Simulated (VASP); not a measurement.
LaAl2Si2:

```
CELL_PARAMETERS angstrom
4.23490 0.00000 0.00000
-2.11745 3.66753 0.00000
0.00000 0.00000 7.07373
ATOMIC_POSITIONS crystal
Al 0.33333 0.66667 0.63506
Al 0.66667 0.33333 0.36494
La 0.00000 0.00000 0.00000
Si 0.33333 0.66667 0.27498
Si 0.66667 0.33333 0.72502
```

| Property | Result |
| --- | --- |
| Program | VASP 6.6.1 |
| Task | relaxation of cell and atoms |
| Functional | PBEsol |
| Potentials or basis | VASP PAW PBE potentials, release 64 (Al, La, Si) |
| Cutoff | 600 eV |
| k mesh | 9 × 9 × 6 |
| Occupations | gaussian, width 0.05 eV |
| Spin | no spin polarisation |

At the start: pressure -2.3 GPa; volume 21.97 Å³/atom.

Task: How do energy, volume and symmetry change on relaxing?

Result: Over 12 steps the energy falls by 7.2 meV/atom and the volume is 21.26 Å³/atom (-3.2 %); space group P-3m1 (No. 164, to 0.1 Å) before and after.

The path:
```
step  energy change (eV)  largest force (eV/Å)  pressure (GPa)  volume (Å³)
   1              0.0000                0.1667           -2.34       109.87
   2             -0.0232                0.2477            1.37       104.84
   3             -0.0286                0.2224            0.17       106.32
   4             -0.0333                0.1180            0.12       106.29
   5             -0.0350                0.0864            0.03       106.20
   6             -0.0356                0.0209            0.05       106.23
   7             -0.0360                0.0111           -0.03       106.35
   8             -0.0360                0.0122           -0.03       106.36
   9             -0.0360                0.0109            0.03       106.29
  10             -0.0360                0.0108            0.03       106.28
  11             -0.0360                0.0064            0.02       106.30
  12             -0.0360                0.0021            0.01       106.32
```

Final structure:
```cif
data_structure
_symmetry_space_group_name_H-M 'P 1'
_symmetry_Int_Tables_number 1
_cell_length_a 4.2108
_cell_length_b 4.2108
_cell_length_c 6.9240
_cell_angle_alpha 90.000
_cell_angle_beta 90.000
_cell_angle_gamma 120.000
_cell_volume 106.32
loop_
_atom_site_label
_atom_site_type_symbol
_atom_site_fract_x
_atom_site_fract_y
_atom_site_fract_z
_atom_site_occupancy
Al1 Al 0.33333 0.66667 0.63712 1
Al2 Al 0.66667 0.33333 0.36288 1
La1 La 0.00000 0.00000 0.00000 1
Si1 Si 0.33333 0.66667 0.27068 1
Si2 Si 0.66667 0.33333 0.72932 1
```

Caveat: the PAW data sets were made with another functional, which shifts forces and pressure a little.

The PBEsol cell relaxation behind this (5 atoms in its input) took 51 min on one MPI rank of virtual AMD Turin. The command was `mpirun -np 1 vasp_std > vasp.out`. The host was shared, so the time is rough.
